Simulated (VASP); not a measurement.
# K in VASP: a series of runs

K is run at these levels: PBE; tasks: single point.

Program: VASP 6.6.1. These are calculated values, not measurements. Logs are shortened: lines on timing, memory, paths and dates and some standing lists are left out, and cuts for length are marked.

## Step 1: The cell of the first run

It takes space group Cmmm (No. 65, orthorhombic). Conventional cell: a = 7.443 Å, b = 11.103 Å, c = 8.536 Å, α = 90.00°, β = 90.00°, γ = 90.00°. K (site symmetry 2) has 6 K at 3.72 to 4.50 Å within 4.9 Å. K (site symmetry mmm) has 8 K at 4.03 Å within 5.3 Å.

## Step 2: Single point, PBE (strained)

Contents of INCAR:

```
SYSTEM = K
PREC = Accurate
ENCUT = 520
EDIFF = 1E-6
ISMEAR = 0
SIGMA = 0.1
LREAL = .FALSE.
LASPH = .TRUE.
NELM = 100
ALGO = Fast
ISIF = 2
LWAVE = .FALSE.
LCHARG = .FALSE.
GGA = PE
NBANDS = 30
```

Contents of KPOINTS:

```
regular mesh
0
G
  6 6 4
  0 0 0
```

Contents of POSCAR:

```
K
1.0
    3.7212814800     -5.5516752400      0.0000000000
    3.7212814800      5.5516752400      0.0000000000
    0.0000000000      0.0000000000      8.5363480800
K
5
Direct
    0.5000000000      0.0000000000      0.2633624237
    0.0000000000      0.5000000000      0.7366375763
    0.0000000000      0.5000000000      0.2633624237
    0.5000000000      0.0000000000      0.7366375763
    0.0000000000      0.0000000000      0.0000000000
```

Potentials or basis: VASP PAW PBE potentials, release 64 (K_sv).

Launch:

```console
$ cat potpaw_PBE.64/K_sv/POTCAR > POTCAR
$ mpirun -np 1 vasp_std > vasp.out
```

OUTCAR:

```text
SYSTEM = K
   PREC = Accurate
   ENCUT = 520
   EDIFF = 1E-6
   ISMEAR = 0
   LREAL = .FALSE.
   LASPH = .TRUE.
   NELM = 100
   ISIF = 2
   GGA = PE

 ion  position               nearest neighbor table
   1  0.500  0.000  0.263-   3 3.72   3 3.72
   2  0.000  0.500  0.737-   4 3.72   4 3.72
   3  0.000  0.500  0.263-   1 3.72   1 3.72
   4  0.500  0.000  0.737-   2 3.72   2 3.72
   5  0.000  0.000  0.000-

  LATTYP: Found a base centered orthorhombic cell.
 ALAT       =     7.4425629600
 B/A-ratio  =     1.4918718914
 C/A-ratio  =     1.1469635025

  Lattice vectors:

 A1 = (   3.7212814800,  -5.5516752400,   0.0000000000)
 A2 = (   3.7212814800,   5.5516752400,   0.0000000000)
 A3 = (   0.0000000000,   0.0000000000,   8.5363480800)

Analysis of symmetry for initial positions (statically):
=====================================================================
 Subroutine PRICEL returns:
 Original cell was already a primitive cell.

 Routine SETGRP: Setting up the symmetry group for a
 base centered orthorhombic supercell.

 Subroutine GETGRP returns: Found  8 space group operations
 (whereof  8 operations were pure point group operations)
 out of a pool of  8 trial point group operations.

The static configuration has the point symmetry D_2h.

Analysis of symmetry for dynamics (positions and initial velocities):
=====================================================================
 Subroutine PRICEL returns:
 Original cell was already a primitive cell.

 Routine SETGRP: Setting up the symmetry group for a
 base centered orthorhombic supercell.

 Subroutine GETGRP returns: Found  8 space group operations
 (whereof  8 operations were pure point group operations)
 out of a pool of  8 trial point group operations.

The dynamic configuration has the point symmetry D_2h.

 Subroutine INISYM returns: Found  8 space group operations
 (whereof  8 operations are pure point group operations),
 and found     1 'primitive' translations

----------------------------------------------------------------------------------------

                                     Primitive cell

  volume of cell :     352.7107

  direct lattice vectors                    reciprocal lattice vectors
     3.721281480 -5.551675240  0.000000000     0.134362316 -0.090062905  0.000000000
     3.721281480  5.551675240  0.000000000     0.134362316  0.090062905  0.000000000
     0.000000000  0.000000000  8.536348080     0.000000000  0.000000000  0.117146113

  length of vectors
     6.683489644  6.683489644  8.536348080     0.161754626  0.161754626  0.117146113

  position of ions in fractional coordinates (direct lattice)
     0.500000000  0.000000000  0.263362424
     0.000000000  0.500000000  0.736637576
     0.000000000  0.500000000  0.263362424
     0.500000000  0.000000000  0.736637576
     0.000000000  0.000000000  0.000000000

  ion indices of the primitive-cell ions
   primitive index   ion index
                 1           1
                 2           2
                 3           3
                 4           4
                 5           5

----------------------------------------------------------------------------------------

 KPOINTS: regular mesh

Automatic generation of k-mesh.
 Grid dimensions read from file:
 generate k-points for:    6    6    4

 Generating k-lattice:

  Cartesian coordinates                     Fractional coordinates (reciprocal lattice)
     0.022393719 -0.015010484  0.000000000     0.166666667  0.000000000  0.000000000
     0.022393719  0.015010484  0.000000000     0.000000000  0.166666667  0.000000000
     0.000000000  0.000000000  0.029286528     0.000000000  0.000000000  0.250000000

  Length of vectors
     0.026959104  0.026959104  0.029286528

  Shift w.r.t. Gamma in fractional coordinates (k-lattice)
     0.000000000  0.000000000  0.000000000

 Subroutine IBZKPT returns following result:
 ===========================================

 Found     39 irreducible k-points:

 Following reciprocal coordinates:
            Coordinates               Weight
  0.000000  0.000000  0.000000      1.000000
  0.166667  0.000000  0.000000      4.000000
  0.333333  0.000000  0.000000      4.000000
  0.500000 -0.000000  0.000000      2.000000
  0.166667  0.166667  0.000000      2.000000
  0.333333  0.166667  0.000000      4.000000
[... 16 lines left out ...]
  0.333333  0.333333  0.250000      4.000000
  0.500000  0.333333  0.250000      8.000000
 [... further k-points ...]
   k-points           NKPTS =     39   k-points in BZ     NKDIM =     39   number of bands    NBANDS=     30
   number of dos      NEDOS =    301   number of ions     NIONS =      5
   total plane-waves  NPLWV = 160000
   dimension x,y,z NGX =    50 NGY =   50 NGZ =   64
   dimension x,y,z NGXF=   100 NGYF=  100 NGZF=  128
   ions per type =               5
   NGX,Y,Z   is equivalent  to a cutoff of  12.44, 12.44, 12.46 a.u.
   NGXF,Y,Z  is equivalent  to a cutoff of  24.87, 24.87, 24.93 a.u.
 SYSTEM =  K
   PREC   = accura    normal or accurate (medium, high low for compatibility)
   ISTART =      0    job   : 0-new  1-cont  2-samecut
   ICHARG =      2    charge: 1-file 2-atom 10-const
   ISPIN  =      1    spin polarized calculation?
   LNONCOLLINEAR =      F non collinear calculations
   LSORBIT =      F    spin-orbit coupling
   LASPH  =      T    aspherical Exc in radial PAW
   ENCUT  =  520.0 eV  38.22 Ry    6.18 a.u.  12.43 12.43 15.87*2*pi/ulx,y,z
   NELM   =    100;   NELMIN=  2; NELMDL= -5     # of ELM steps
   EDIFF  = 0.1E-05   stopping-criterion for ELM
   LREAL  =      F    real-space projection
[... 7 lines left out ...]
   TEBEG  =    0.0;   TEEND  =   0.0 temperature during run
   PSTRESS=    0.0 pullay stress
   NELECT =      45.0000    total number of electrons
   NUPDOWN=      -1.0000    fix difference up-down
   EMIN   =  10.00;   EMAX   =-10.00  energy-range for DOS
   EFERMI =   0.00;   METHOD = LEGACY
   ISMEAR =     0;   SIGMA  =   0.10  broadening in eV -4-tet -1-fermi 0-gaus
   EFERMI_NEDOS =   21; number of points for ismear=-14 and -15
   IALGO  =     68    algorithm
   IMIX   =      4    mixing-type and parameters
     AMIX     =   0.40;   BMIX     =  1.00
     AMIX_MAG =   1.60;   BMIX_MAG =  1.00
  volume/ion in A,a.u.               =      70.54       476.04
  Fermi-wavevector in a.u.,A,eV,Ry     =   0.824150  1.557417  9.241386  0.679223
  Thomas-Fermi vector in A             =   1.935784
   LORBIT       =      0    0 simple, 1 ext, 2 COOP (PROOUT), +10 PAW based schemes
   GGA     = PE    functional components
   LHFCALC =     F    Hartree Fock is set to
   AEXX    =    0.0000 exact exchange contribution
   IVDW    =     0    specifies the selected vdW correction
   LEPSILON=     F    determine dielectric tensor
   LRPA    =     F    only Hartree local field effects (RPA)
 non-spin polarized calculation
 RMM-DIIS sequential band-by-band and
 Gauss-broadening in eV      SIGMA  =   0.10
  energy-cutoff  :      520.00
  volume of cell :      352.71
 maximum number of plane-waves:      9542
 NGX is ok and might be reduce to    50
   NGX = 25   NGY = 25   NGZ = 31

 number of electron      44.9999995 magnetization

 Free energy of the ion-electron system (eV)
  ---------------------------------------------------
  ext. energy  EPLUGINS =         0.00000000
  ---------------------------------------------------
  free energy    TOTEN  =        -3.98479778 eV

  energy without entropy =       -3.96334193  energy(sigma->0) =       -3.97406985

 E-fermi :   0.0467     XC(G=0):  -5.6877

 val. band max:        0.0465721859   @ k =   0.3333   0.3333   0.5000
 cond. band min:       0.0483575489   @ k =   0.3333   0.0000   0.5000
 fundamental gap:      0.0017853630
 Fermi energy:         0.0466579998

 k-point     1 :       0.0000    0.0000    0.0000
  band No.  band energies     occupation
      1     -32.3758      2.00000
      2     -32.3688      2.00000
      3     -32.3493      2.00000
      4     -32.3435      2.00000
      5     -32.2806      2.00000
      6     -16.0640      2.00000
[... 22 lines left out ...]
     29       2.1152      0.00000
     30       2.3877      0.00000

 k-point     2 :       0.1667    0.0000    0.0000
  band No.  band energies     occupation
      1     -32.3740      2.00000
      2     -32.3671      2.00000
      3     -32.3510      2.00000
      4     -32.3452      2.00000
      5     -32.2807      2.00000
      6     -16.0436      2.00000
[... 22 lines left out ...]
     29       2.1916      0.00000
     30       2.4443      0.00000

 k-point     3 :       0.3333    0.0000    0.0000
  band No.  band energies     occupation
      1     -32.3691      2.00000
      2     -32.3625      2.00000
      3     -32.3557      2.00000
      4     -32.3499      2.00000
      5     -32.2809      2.00000
      6     -15.9882      2.00000
[... 22 lines left out ...]
     29       2.3091      0.00000
     30       2.4022      0.00000

 k-point     4 :       0.5000   -0.0000    0.0000
  band No.  band energies     occupation
      1     -32.3627      2.00000
      2     -32.3621      2.00000
      3     -32.3562      2.00000
      4     -32.3562      2.00000
      5     -32.2810      2.00000
      6     -15.9285      2.00000
[... 22 lines left out ...]
     29       2.3016      0.00000
     30       2.3878      0.00000

 k-point     5 :       0.1667    0.1667    0.0000
  band No.  band energies     occupation
      1     -32.3693      2.00000
      2     -32.3625      2.00000
      3     -32.3556      2.00000
      4     -32.3498      2.00000
      5     -32.2808      2.00000
      6     -15.9911      2.00000
[... 22 lines left out ...]
     29       2.0396      0.00000
     30       2.2663      0.00000
[... 526 lines left out ...]
     29       1.9746      0.00000
     30       2.0453      0.00000

 k-point    22 :      -0.1667    0.1667    0.2500
  band No.  band energies     occupation
      1     -32.3748      2.00000
      2     -32.3696      2.00000
      3     -32.3488      2.00000
      4     -32.3441      2.00000
      5     -32.2808      2.00000
      6     -16.0579      2.00000
[... 22 lines left out ...]
     29       2.0041      0.00000
     30       2.3337      0.00000

 k-point    23 :       0.3333    0.3333    0.2500
  band No.  band energies     occupation
      1     -32.3678      2.00000
      2     -32.3630      2.00000
      3     -32.3554      2.00000
      4     -32.3506      2.00000
      5     -32.2813      2.00000
      6     -15.9813      2.00000
[... 22 lines left out ...]
     29       2.1594      0.00000
     30       2.1794      0.00000

 k-point    24 :       0.5000    0.3333    0.2500
  band No.  band energies     occupation
      1     -32.3725      2.00000
      2     -32.3676      2.00000
      3     -32.3506      2.00000
      4     -32.3458      2.00000
      5     -32.2815      2.00000
      6     -16.0349      2.00000
[... 22 lines left out ...]
     29       1.8659      0.00000
     30       2.1850      0.00000

 [... further k-points ...]

------------------------ aborting loop because EDIFF is reached ----------------------------------------

  FORCE on cell =-STRESS in cart. coord.  units (eV):
  Direction    XX          YY          ZZ          XY          YZ          ZX
  --------------------------------------------------------------------------------------
  -------------------------------------------------------------------------------------
  Total        4.4529924      0.8449352      2.0911068     -0.0000000      0.0000000      0.0000000
  in kB       20.2275763      3.8380911      9.4987862     -0.0000000      0.0000000      0.0000000
  external PRESSURE =      11.1881512 kB  Pullay stress =       0.0000000 kB

 VOLUME and BASIS-vectors are now :
 -----------------------------------------------------------------------------
  energy-cutoff  :      520.00
  volume of cell :      352.71
      direct lattice vectors                 reciprocal lattice vectors
     3.721281480 -5.551675240  0.000000000     0.134362316 -0.090062905  0.000000000
     3.721281480  5.551675240  0.000000000     0.134362316  0.090062905  0.000000000
     0.000000000  0.000000000  8.536348080     0.000000000  0.000000000  0.117146113

 POSITION                                       TOTAL-FORCE (eV/Angst)
 -----------------------------------------------------------------------------------
      1.86064     -2.77584      2.24815         0.000000     -0.000000      0.081333
      1.86064      2.77584      6.28819         0.000000      0.000000     -0.081333
      1.86064      2.77584      2.24815         0.000000     -0.000000      0.081333
      1.86064     -2.77584      6.28819         0.000000      0.000000     -0.081333
      0.00000      0.00000      0.00000         0.000000      0.000000      0.000000
 -----------------------------------------------------------------------------------
    total drift:                                0.000000      0.000000     -0.000000

  FREE ENERGIE OF THE ION-ELECTRON SYSTEM (eV)
  ---------------------------------------------------
  free  energy   TOTEN  =        -3.9847977783 eV

  energy  without entropy=       -3.9633419263  energy(sigma->0) =       -3.97406985
```

Wall time 5.6 min (1 thread of Intel Xeon Platinum 8488C (Sapphire Rapids), shared host); peak memory 0.56 GiB.

Results:

* Free energy: -3.9848 eV
* Pressure: 1.1 GPa
* Largest force: 0.081 eV/Å
* Band gap on the k mesh: zero (an odd number of electrons rules out a gap without spin polarisation)

Forces in eV/Å, atoms in the order of the input:
```
K    0.000  0.000  0.081
K    0.000  0.000 -0.081
K    0.000  0.000  0.081
K    0.000  0.000 -0.081
K    0.000  0.000  0.000
```

Stress tensor (GPa, compression positive):
```
2.02 0.00 0.00
0.00 0.38 0.00
0.00 0.00 0.95
```

Levels at points of the mesh, in eV from the Fermi level:
```csv
k point,band 19,band 20,band 21,band 22,band 23,band 24,band 25,band 26
"(0.00, 0.00, 0.00)",-15.78,-15.77,-2.28,-0.13,-0.01,1.03,1.28,1.40
"(0.50, 0.00, 0.00)",-15.79,-15.78,-1.30,-1.04,0.55,0.72,0.88,0.98
"(0.50, 0.50, 0.00)",-15.79,-15.78,-1.21,-0.66,0.54,0.55,0.78,0.81
"(0.00, 0.00, 0.50)",-15.78,-15.77,-1.81,-1.53,1.32,1.46,1.52,1.59
"(0.50, 0.00, 0.50)",-15.79,-15.78,-0.91,-0.57,-0.54,-0.46,1.26,1.40
"(0.50, 0.50, 0.50)",-15.78,-15.78,-0.65,-0.58,-0.37,-0.01,0.63,0.94
```

Caveat: the cell differs from its parent crystal (strained).

## Step 3: Single point, PBE (strained and its atoms moved)

Contents of INCAR:

```
PREC = Accurate
ENCUT = 520
EDIFF = 1E-7
ISMEAR = 0
SIGMA = 0.1
LREAL = False
LASPH = True
NELM = 60
ALGO = Fast
ISIF = 2
LWAVE = False
LCHARG = False
GGA = PE
NBANDS = 30
```

Contents of KPOINTS:

```
regular mesh
0
Gamma
  6 6 4
```

Contents of POSCAR:

```
K
1.0
    3.6801633700     -5.4376598800     -0.0028724800
    3.6801633700      5.4376598800      0.0028724800
    0.0000000000      0.0043508400      8.1525537900
K
5
Direct
    0.4951556589     -0.0044891261      0.2523735840
    0.0011911390      0.5015687999      0.7495175587
    0.0044891261      0.5048443411      0.2523735840
    0.4984312001     -0.0011911390      0.7495175587
    0.0007328760     -0.0007328760     -0.0037822854
```

Potentials or basis: VASP PAW PBE potentials, release 64 (K_sv).

Launch:

```console
$ cat potpaw_PBE.64/K_sv/POTCAR > POTCAR
$ mpirun -np 1 vasp_std > vasp.out
```

Wall time 28 min (1 thread of Intel Xeon 8259CL, shared host); peak memory 0.61 GiB.

It converged, with:

| Property | Result |
| --- | --- |
| Free energy | -3.7136 eV |
| Pressure | 1.7 GPa |
| Largest force | 0.262 eV/Å |
| Band gap on the k mesh | zero (an odd number of electrons rules out a gap without spin polarisation) |

Forces on the atoms (eV/Å):
```
K    0.091 -0.018  0.245
K   -0.033 -0.007 -0.257
K   -0.091 -0.018  0.245
K    0.033 -0.007 -0.257
K    0.000  0.051  0.024
```

Stress tensor (GPa, compression positive):
```
 2.62  0.00  0.00
 0.00  0.91 -0.02
 0.00 -0.02  1.54
```

Levels at points of the mesh, in eV from the Fermi level:
```
           k point  band 20  band 21  band 22  band 23  band 24  band 25
(0.00, 0.00, 0.00)   -15.77    -2.40    -0.03     0.06     0.93     1.23
(0.50, 0.00, 0.00)   -15.80    -1.39    -1.12     0.55     0.77     1.02
(0.50, 0.50, 0.00)   -15.77    -1.26    -0.72     0.43     0.49     0.74
(0.00, 0.00, 0.50)   -15.77    -1.91    -1.53     1.26     1.35     1.50
(0.50, 0.00, 0.50)   -15.80    -0.97    -0.65    -0.53    -0.44     1.21
(0.50, 0.50, 0.50)   -15.77    -0.68    -0.52    -0.42    -0.02     0.48
```

Caveat: the cell differs from its parent crystal (strained and its atoms moved).
